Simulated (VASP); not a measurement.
# Hf3H in VASP: notebook

Runs on Hf3H. Level: PBE. Tasks: single point.

All numbers are computed with VASP 6.6.1; they aren't measurements. Logs are shortened: lines on timing, memory, paths and dates and some standing lists are left out, and cuts for length are marked.

## (1) The cell of the first run

Symmetry: Pm-3m, No. 221, cubic system. Conventional cell: a = 4.221 Å, b = 4.221 Å, c = 4.221 Å, α = 90.00°, β = 90.00°, γ = 90.00°. Within 3.9 Å of Hf (site symmetry 4/mmm) lie 8 Hf at 2.98 Å and 4 H at 2.98 Å. Within 3.9 Å of H (site symmetry m-3m) lie 12 Hf at 2.98 Å.

## (2) Single point, PBE

Contents of INCAR:

```
SYSTEM = Hf3H
PREC     = Accurate       ! precision mode
ENCUT    = 500            ! plane-wave cutoff, eV
EDIFF    = 1E-6           ! SCF threshold, eV
ISMEAR   = 0              ! smearing method
SIGMA    = 0.2            ! smearing width, eV
LREAL    = .FALSE.        ! projectors in reciprocal space
LASPH    = .TRUE.         ! aspherical terms in the spheres
NELM     = 120            ! most SCF steps
ALGO     = Normal         ! electronic algorithm
ISIF     = 2              ! what is computed and relaxed
LWAVE    = .FALSE.        ! write WAVECAR
LCHARG   = .FALSE.        ! write CHGCAR
GGA      = PE             ! functional
NBANDS   = 24             ! bands
GGA_COMPAT= .FALSE.
```

Contents of KPOINTS:

```
regular mesh
0
G
  5 5 5
  0 0 0
```

Contents of POSCAR:

```
Hf3H
1.0
    4.2211455479      0.0000000000      0.0000000000
    0.0000000000      4.2211455479      0.0000000000
    0.0000000000      0.0000000000      4.2211455479
Hf H
3 1
Direct
    0.5000000000      0.0000000000      0.0000000000
    0.0000000000      0.5000000000      0.0000000000
    0.0000000000      0.0000000000      0.5000000000
    0.5000000000      0.5000000000      0.5000000000
```

Potentials or basis: VASP PAW PBE potentials, release 64 (Hf_pv, H).

The run is started by

```console
> cat potpaw_PBE.64/Hf_pv/POTCAR potpaw_PBE.64/H/POTCAR > POTCAR
> mpirun -np 1 vasp_std > vasp.out
```

OUTCAR:

```text
SYSTEM = Hf3H
   PREC = Accurate
   ENCUT = 500
   EDIFF = 1E-6
   ISMEAR = 0
   LREAL = .FALSE.
   LASPH = .TRUE.
   NELM = 120
   ISIF = 2
   GGA = PE

 ion  position               nearest neighbor table
   1  0.500  0.000  0.000-   2 2.98   3 2.98   3 2.98   2 2.98   2 2.98   3 2.98   3 2.98   2 2.98

   2  0.000  0.500  0.000-   1 2.98   3 2.98   3 2.98   1 2.98   3 2.98   3 2.98   1 2.98   1 2.98

   3  0.000  0.000  0.500-   1 2.98   2 2.98   1 2.98   2 2.98   2 2.98   2 2.98   1 2.98   1 2.98

   4  0.500  0.500  0.500-

  LATTYP: Found a simple cubic cell.
 ALAT       =     4.2211455479

  Lattice vectors:

 A1 = (   4.2211455479,   0.0000000000,   0.0000000000)
 A2 = (   0.0000000000,   4.2211455479,   0.0000000000)
 A3 = (   0.0000000000,   0.0000000000,   4.2211455479)

Analysis of symmetry for initial positions (statically):
=====================================================================
 Subroutine PRICEL returns:
 Original cell was already a primitive cell.

 Routine SETGRP: Setting up the symmetry group for a
 simple cubic supercell.

 Subroutine GETGRP returns: Found 48 space group operations
 (whereof 48 operations were pure point group operations)
 out of a pool of 48 trial point group operations.

The static configuration has the point symmetry O_h .

Analysis of symmetry for dynamics (positions and initial velocities):
=====================================================================
 Subroutine PRICEL returns:
 Original cell was already a primitive cell.

 Routine SETGRP: Setting up the symmetry group for a
 simple cubic supercell.

 Subroutine GETGRP returns: Found 48 space group operations
 (whereof 48 operations were pure point group operations)
 out of a pool of 48 trial point group operations.

The dynamic configuration has the point symmetry O_h .

 Subroutine INISYM returns: Found 48 space group operations
 (whereof 48 operations are pure point group operations),
 and found     1 'primitive' translations

----------------------------------------------------------------------------------------

                                     Primitive cell

  volume of cell :      75.2127

  direct lattice vectors                    reciprocal lattice vectors
     4.221145548  0.000000000  0.000000000     0.236902516  0.000000000  0.000000000
[... 74 lines left out ...]
   NELM   =    120;   NELMIN=  2; NELMDL= -5     # of ELM steps
   EDIFF  = 0.1E-05   stopping-criterion for ELM
   LREAL  =      F    real-space projection
   EDIFFG = 0.1E-04   stopping-criterion for IOM
   NSW    =      0    number of steps for IOM
   IBRION =     -1    ionic relax: 0-MD 1-quasi-New 2-CG
   NFREE  =      0    steps in history (QN), initial steepest desc. (CG)
   ISIF   =      2    stress and relaxation
   ISYM   =      2    0-nonsym 1-usesym 2-fastsym
   POTIM  = 0.5000    time-step for ionic-motion
   TEBEG  =    0.0;   TEEND  =   0.0 temperature during run
   PSTRESS=    0.0 pullay stress
   NELECT =      31.0000    total number of electrons
   NUPDOWN=      -1.0000    fix difference up-down
   EMIN   =  10.00;   EMAX   =-10.00  energy-range for DOS
   EFERMI =   0.00;   METHOD = LEGACY
   ISMEAR =     0;   SIGMA  =   0.20  broadening in eV -4-tet -1-fermi 0-gaus
   EFERMI_NEDOS =   21; number of points for ismear=-14 and -15
   IALGO  =     38    algorithm
   IMIX   =      4    mixing-type and parameters
     AMIX     =   0.40;   BMIX     =  1.00
     AMIX_MAG =   1.60;   BMIX_MAG =  1.00
  volume/ion in A,a.u.               =      18.80       126.89
  Fermi-wavevector in a.u.,A,eV,Ry     =   1.218330  2.302311 20.195520  1.484329
  Thomas-Fermi vector in A             =   2.353620
   LORBIT       =      0    0 simple, 1 ext, 2 COOP (PROOUT), +10 PAW based schemes
   GGA     = PE    functional components
   LHFCALC =     F    Hartree Fock is set to
   AEXX    =    0.0000 exact exchange contribution
   IVDW    =     0    specifies the selected vdW correction
   LEPSILON=     F    determine dielectric tensor
   LRPA    =     F    only Hartree local field effects (RPA)
 non-spin polarized calculation
 Gauss-broadening in eV      SIGMA  =   0.20
  energy-cutoff  :      500.00
  volume of cell :       75.21
 maximum number of plane-waves:      1935
 NGX is ok and might be reduce to    32
   NGX = 15   NGY = 15   NGZ = 15

 number of electron      30.9999991 magnetization

 Free energy of the ion-electron system (eV)
  ---------------------------------------------------
  ext. energy  EPLUGINS =         0.00000000
  ---------------------------------------------------
  free energy    TOTEN  =       -30.00088422 eV

  energy without entropy =      -29.91400593  energy(sigma->0) =      -29.95744507

 E-fermi :   4.1294     XC(G=0): -10.8643

 val. band max:        4.0968726561   @ k =   0.4000   0.4000   0.0000
 cond. band min:       4.1371081302   @ k =   0.4000   0.2000   0.2000
 fundamental gap:      0.0402354741
 Fermi energy:         4.1294157623

 k-point     1 :       0.0000    0.0000    0.0000
  band No.  band energies     occupation
      1     -26.6830      2.00000
      2     -26.6830      2.00000
      3     -26.6830      2.00000
      4     -26.1585      2.00000
      5     -26.1585      2.00000
      6     -26.1585      2.00000
[... 259 lines left out ...]
     23       7.4863      0.00000
     24       8.1383      0.00000

------------------------ aborting loop because EDIFF is reached ----------------------------------------

  FORCE on cell =-STRESS in cart. coord.  units (eV):
  Direction    XX          YY          ZZ          XY          YZ          ZX
  --------------------------------------------------------------------------------------
  -------------------------------------------------------------------------------------
  Total        0.0119421      0.0119421      0.0119421      0.0000000     -0.0000000     -0.0000000
  in kB        0.2543912      0.2543912      0.2543912      0.0000000     -0.0000000     -0.0000000
  external PRESSURE =       0.2543912 kB  Pullay stress =       0.0000000 kB

 VOLUME and BASIS-vectors are now :
 -----------------------------------------------------------------------------
  energy-cutoff  :      500.00
  volume of cell :       75.21
      direct lattice vectors                 reciprocal lattice vectors
     4.221145548  0.000000000  0.000000000     0.236902516  0.000000000  0.000000000
     0.000000000  4.221145548  0.000000000     0.000000000  0.236902516  0.000000000
     0.000000000  0.000000000  4.221145548     0.000000000  0.000000000  0.236902516

 POSITION                                       TOTAL-FORCE (eV/Angst)
 -----------------------------------------------------------------------------------
      2.11057      0.00000      0.00000         0.000000      0.000000      0.000000
      0.00000      2.11057      0.00000         0.000000      0.000000      0.000000
      0.00000      0.00000      2.11057         0.000000      0.000000      0.000000
      2.11057      2.11057      2.11057         0.000000      0.000000      0.000000
 -----------------------------------------------------------------------------------
    total drift:                                0.000000      0.000000     -0.000000

  FREE ENERGIE OF THE ION-ELECTRON SYSTEM (eV)
  ---------------------------------------------------
  free  energy   TOTEN  =       -30.0008842151 eV

  energy  without entropy=      -29.9140059325  energy(sigma->0) =      -29.95744507
```

stdout:

```text
POSCAR found type information on POSCAR HfH
 POSCAR found :  2 types and       4 ions
 scaLAPACK will be used
 LDA part: xc-table for (Slater+PW92), standard interpolation
 POSCAR, INCAR and KPOINTS ok, starting setup
 FFT: planning ... GRIDC
 FFT: planning ... GRID_SOFT
 FFT: planning ... GRID
 WAVECAR not read
 entering main loop
```

It took 26 s on 1 thread of AMD EPYC 7R13, shared host; peak memory 0.15 GiB.

What came out:

| Item | Value |
| --- | --- |
| Free energy | -30.0009 eV |
| Pressure | 0.0 GPa |

Levels at points of the mesh, in eV from the Fermi level:
```
           k point  band 14  band 15  band 16  band 17  band 18  band 19
(0.00, 0.00, 0.00)    -1.58    -1.58    -1.58     1.98     3.57     3.57
```

Caveat: spin-orbit coupling is left out, which moves the levels of the heavy elements.

## (3) Single point, PBE

This run uses another cell than the first one, of 18.86 Å³/atom, 1.003 times its volume.

Contents of INCAR:

```
ALGO = Normal
EDIFF = 1E-6
ENCUT = 500
GGA = PE
GGA_COMPAT = F
ISIF = 2
ISMEAR = 0
LASPH = T
LCHARG = F
LREAL = F
LWAVE = F
NBANDS = 24
NELM = 120
PREC = Accurate
SIGMA = 0.2
```

Contents of KPOINTS:

```
k-points
0
Gamma
  5 5 5
```

Contents of POSCAR:

```
Hf3H
1.0
    4.2253657650      0.0000000000      0.0000000000
    0.0000000000      4.2253657650      0.0000000000
    0.0000000000      0.0000000000      4.2253657650
Hf H
3 1
Direct
    0.0000000000      0.5000000000      0.5000000000
    0.5000000000      0.0000000000      0.5000000000
    0.5000000000      0.5000000000      0.0000000000
    0.0000000000      0.0000000000      0.0000000000
```

Potentials or basis: VASP PAW PBE potentials, release 64 (Hf_pv, H).

The run is started by

```console
> cat potpaw_PBE.64/Hf_pv/POTCAR potpaw_PBE.64/H/POTCAR > POTCAR
> mpirun -np 1 vasp_std > vasp.out
```

OUTCAR:

```text
EDIFF = 1E-6
   ENCUT = 500
   GGA = PE
   ISIF = 2
   ISMEAR = 0
   LASPH = T
   LREAL = F
   NELM = 120
   PREC = Accurate

 ion  position               nearest neighbor table
   1  0.000  0.500  0.500-   2 2.99   3 2.99   3 2.99   2 2.99   2 2.99   3 2.99   3 2.99   2 2.99

   2  0.500  0.000  0.500-   1 2.99   3 2.99   3 2.99   1 2.99   3 2.99   3 2.99   1 2.99   1 2.99

   3  0.500  0.500  0.000-   1 2.99   2 2.99   1 2.99   2 2.99   2 2.99   2 2.99   1 2.99   1 2.99

[... 453 lines left out ...]

  FORCE on cell =-STRESS in cart. coord.  units (eV):
  Direction    XX          YY          ZZ          XY          YZ          ZX
  --------------------------------------------------------------------------------------
  -------------------------------------------------------------------------------------
  Total       -0.1015338     -0.1015338     -0.1015338      0.0000000      0.0000000      0.0000000
  in kB       -2.1563947     -2.1563947     -2.1563947      0.0000000      0.0000000      0.0000000
  external PRESSURE =      -2.1563947 kB  Pullay stress =       0.0000000 kB

 VOLUME and BASIS-vectors are now :
 -----------------------------------------------------------------------------
  energy-cutoff  :      500.00
  volume of cell :       75.44
      direct lattice vectors                 reciprocal lattice vectors
     4.225365765  0.000000000  0.000000000     0.236665902  0.000000000  0.000000000
     0.000000000  4.225365765  0.000000000     0.000000000  0.236665902  0.000000000
     0.000000000  0.000000000  4.225365765     0.000000000  0.000000000  0.236665902

 POSITION                                       TOTAL-FORCE (eV/Angst)
 -----------------------------------------------------------------------------------
      0.00000      2.11268      2.11268         0.000000      0.000000      0.000000
      2.11268      0.00000      2.11268         0.000000      0.000000      0.000000
      2.11268      2.11268      0.00000         0.000000      0.000000      0.000000
      0.00000      0.00000      0.00000         0.000000      0.000000      0.000000
 -----------------------------------------------------------------------------------
    total drift:                                0.000000     -0.000000     -0.000000

  FREE ENERGIE OF THE ION-ELECTRON SYSTEM (eV)
  ---------------------------------------------------
  free  energy   TOTEN  =       -30.0008615541 eV

  energy  without entropy=      -29.9135993961  energy(sigma->0) =      -29.95723048
```

OSZICAR:

```text
N       E                     dE             d eps       ncg     rms          rms(c)
DAV:   1     0.102304566785E+03    0.10230E+03   -0.15980E+04   480   0.114E+03
DAV:   2    -0.260903028804E+02   -0.12839E+03   -0.11977E+03   600   0.286E+02
DAV:   3    -0.308324365703E+02   -0.47421E+01   -0.44869E+01   664   0.363E+01
DAV:   4    -0.309118614599E+02   -0.79425E-01   -0.79248E-01   568   0.515E+00
DAV:   5    -0.309139141060E+02   -0.20526E-02   -0.20514E-02   656   0.656E-01    0.636E+01
DAV:   6    -0.301882473548E+02    0.72567E+00   -0.69787E-01   568   0.462E+00    0.355E+01
DAV:   7    -0.300082316961E+02    0.18002E+00   -0.83336E-01   600   0.507E+00    0.394E+00
DAV:   8    -0.300019138818E+02    0.63178E-02   -0.45038E-02   544   0.113E+00    0.827E-01
DAV:   9    -0.300009337999E+02    0.98008E-03   -0.62202E-03   608   0.433E-01    0.227E-01
DAV:  10    -0.300008547699E+02    0.79030E-04   -0.33998E-04   536   0.970E-02    0.136E-01
DAV:  11    -0.300008623936E+02   -0.76237E-05   -0.30512E-05   616   0.245E-02    0.234E-02
DAV:  12    -0.300008615541E+02    0.83949E-06   -0.24179E-06   472   0.910E-03
   1 F= -.30000862E+02 E0= -.29957230E+02  d E =-.872622E-01
```

stdout:

```text
POSCAR found type information on POSCAR HfH
 POSCAR found :  2 types and       4 ions
 scaLAPACK will be used
 LDA part: xc-table for (Slater+PW92), standard interpolation
 POSCAR, INCAR and KPOINTS ok, starting setup
 FFT: planning ... GRIDC
 FFT: planning ... GRID_SOFT
 FFT: planning ... GRID
 WAVECAR not read
 entering main loop
```

Run time: 27 s. Hardware: 1 thread of AMD EPYC 7R13, shared host; peak memory 0.15 GiB.

What came out:

```yaml
Free_energy: -30.0009 eV
Pressure: -0.2 GPa
```

Caveat: spin-orbit coupling is left out, which moves the levels of the heavy elements.

## (4) Single point, PBE

This run uses another cell than the first one, of 18.88 Å³/atom, 1.004 times its volume.

Contents of INCAR:

```
SYSTEM = Hf3H
  PREC = Accurate
  ENCUT = 500
  EDIFF = 1E-6
  ISMEAR = 0
  SIGMA = 0.2
  LREAL = .False.
  LASPH = .True.
  NELM = 120
  ALGO = Normal
  ISIF = 2
  LWAVE = .False.
  LCHARG = .False.
  GGA = PE
  NBANDS = 24
  GGA_COMPAT = .False.
```

Contents of KPOINTS:

```
Automatic mesh
0
Gamma
  5 5 5
  0 0 0
```

Contents of POSCAR:

```
Hf3H
1.0
    4.2486341308      0.0000000000      0.0000000000
    0.0000000000      4.2486341308      0.0000000000
    0.0000000000      0.0000000000      4.1838615453
Hf H
3 1
Direct
    0.0000000000      0.5000000000      0.5000000000
    0.5000000000      0.0000000000      0.5000000000
    0.5000000000      0.5000000000      0.0000000000
    0.0000000000      0.0000000000      0.0000000000
```

The run is started by

```console
> cat potpaw_PBE.64/Hf_pv/POTCAR potpaw_PBE.64/H/POTCAR > POTCAR
> mpirun -np 1 vasp_std > vasp.out
```

Wall time 52 s (1 thread of AMD EPYC 7R13, shared host); peak memory 0.15 GiB.

It converged, with:

```
Free energy : -30.0000 eV
Pressure    : -0.3 GPa
```

Stress tensor (GPa, compression positive):
```
-0.40  0.00  0.00
 0.00 -0.40  0.00
 0.00  0.00 -0.11
```

Levels at points of the mesh, in eV from the Fermi level:
| k point | band 12 | band 13 | band 14 | band 15 | band 16 | band 17 | band 18 | band 19 | band 20 | band 21 |
| --- | --- | --- | --- | --- | --- | --- | --- | --- | --- | --- |
| (0.00, 0.00, 0.00) | -2.02 | -1.94 | -1.58 | -1.55 | -1.55 | 1.97 | 3.46 | 3.46 | 3.54 | 3.54 |

Caveat: spin-orbit coupling is left out, which moves the levels of the heavy elements.

## (5) Single point, PBE

This run uses another cell than the first one, of 18.85 Å³/atom, 1.002 times its volume.

Contents of INCAR:

```
ALGO = Normal ; EDIFF = 1E-6
ENCUT = 500 ; GGA = PE
GGA_COMPAT = False ; ISIF = 2
ISMEAR = 0 ; LASPH = True
LCHARG = False ; LREAL = False
LWAVE = False ; NBANDS = 24
NELM = 120 ; PREC = Accurate
SIGMA = 0.2
```

Contents of KPOINTS:

```
k-points
0
Gamma
  5 5 5
```

Contents of POSCAR:

```
Hf3H
1.0
    3.0147423401      1.7405622997      2.3946690642
   -3.0147423401      1.7405622997      2.3946690642
    0.0000000000     -3.4811246051      2.3946690600
Hf H
3 1
Direct
    0.5000000000      0.0000000000      0.5000000000
    0.5000000000      0.5000000000      0.0000000000
    0.0000000000      0.5000000000      0.5000000000
    0.0000000000      0.0000000000      0.0000000000
```

The run is started by

```console
> cat potpaw_PBE.64/Hf_pv/POTCAR potpaw_PBE.64/H/POTCAR > POTCAR
> mpirun -np 1 vasp_std > vasp.out
```

Wall time 56 s (1 thread of AMD EPYC 7R13, shared host); peak memory 0.15 GiB.

The run converged. Its results:

| Item | Value |
| --- | --- |
| Free energy | -29.9976 eV |
| Pressure | -0.1 GPa |

Stress tensor (GPa, compression positive):
```
-0.40  0.00  0.00
 0.00 -0.40  0.00
 0.00  0.00  0.43
```

Levels at points of the mesh, in eV from the Fermi level:
```
           k point  band 14  band 15  band 16  band 17  band 18  band 19
(0.00, 0.00, 0.00)    -1.61    -1.61    -1.47     1.97     3.43     3.43
```

Caveat: spin-orbit coupling is left out, which moves the levels of the heavy elements.

## (6) Summary

```csv
cell,gap on the mesh (eV),pressure (GPa)
"a = 4.221 Å, 4 atoms",none,0.0
"a = 4.225 Å, 4 atoms",none,-0.2
"a = 4.249, b = 4.249, c = 4.184 Å, 4 atoms",none,-0.3
"a = 4.225 Å, angles 91.0°, 4 atoms",none,-0.1
```

Alike in all rows: task single point; level PBE; potentials or basis VASP PAW PBE potentials, release 64 (Hf_pv, H); no spin polarisation; k mesh 5 × 5 × 5; cutoff (eV) 500; smearing gaussian 0.2 eV.

Caveats: spin-orbit coupling is left out, which moves the levels of the heavy elements.

Absolute energies hang on the potentials; compare differences alone.
